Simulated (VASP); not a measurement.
Set up this calculation in VASP 6.6.1, as the native input.

```
Task                   : single point
Functional             : PBEsol
Potentials or basis    : VASP PAW PBE potentials, release 64 (Sc_sv, In_d, H)
Cutoff                 : 400 eV
k mesh                 : 1 × 2 × 2
Occupations            : fermi-dirac, width 0.1 eV
Spin                   : no spin polarisation
Dipole correction      : no
Further INCAR settings : ALGO = Normal; EDIFF = 1e-06; NBANDS = 60
```

The structure of Sc2In6H (a cell with a defect) lies in POSCAR:

```
Sc2In6H
1.0
    8.9200000000      0.0000000000      0.0000000000
    0.0000000000      4.4600000000      0.0000000000
    0.0000000000      0.0000000000      4.4600000000
Sc In H
2 6 1
Direct
    0.0000000000      0.0000000000      0.0000000000
    0.5000000000      0.0000000000      0.0000000000
    0.0000000000      0.5000000000      0.5000000000
    0.2500000000      0.0000000000      0.5000000000
    0.2500000000      0.5000000000      0.0000000000
    0.5000000000      0.5000000000      0.5000000000
    0.7500000000      0.0000000000      0.5000000000
    0.7500000000      0.5000000000      0.0000000000
   -0.2184113229     -0.4339405830      0.4363997758
```

These files were run (other wordings do the same):

INCAR

```
SYSTEM = Sc2In6H
PREC = Accurate
ENCUT = 400
EDIFF = 1E-6
ISMEAR = -1
SIGMA = 0.1
LREAL = .False.
LASPH = .True.
NELM = 120
ALGO = Normal
ISIF = 2
LWAVE = .False.
LCHARG = .False.
GGA = PS
NBANDS = 60
GGA_COMPAT = .False.
```

KPOINTS

```
regular mesh
0
Gamma
  1 2 2
  0 0 0
```

Potentials or basis: VASP PAW PBE potentials, release 64 (Sc_sv, In_d, H).

Launch:

```console
$ cat potpaw_PBE.64/Sc_sv/POTCAR potpaw_PBE.64/In_d/POTCAR potpaw_PBE.64/H/POTCAR > POTCAR
$ mpirun -np 1 vasp_std > vasp.out
```

Results of the run:

```yaml
Pressure: 4.8 GPa
Largest_force: 0.711 eV/Å
Band_gap_on_the_k_mesh: zero (an odd number of electrons rules out a gap without spin polarisation)
```

Caveat: the k points lie up to 0.70 Å⁻¹ apart, too coarse for converged energies and pressures of a metal; the PAW data sets were made with another functional, which shifts forces and pressure a little; spin-orbit coupling is left out, which moves the levels of the heavy elements.

It took 51 s on 1 thread of Intel Xeon 8481C, with other jobs on the host, peak memory 0.23 GiB.
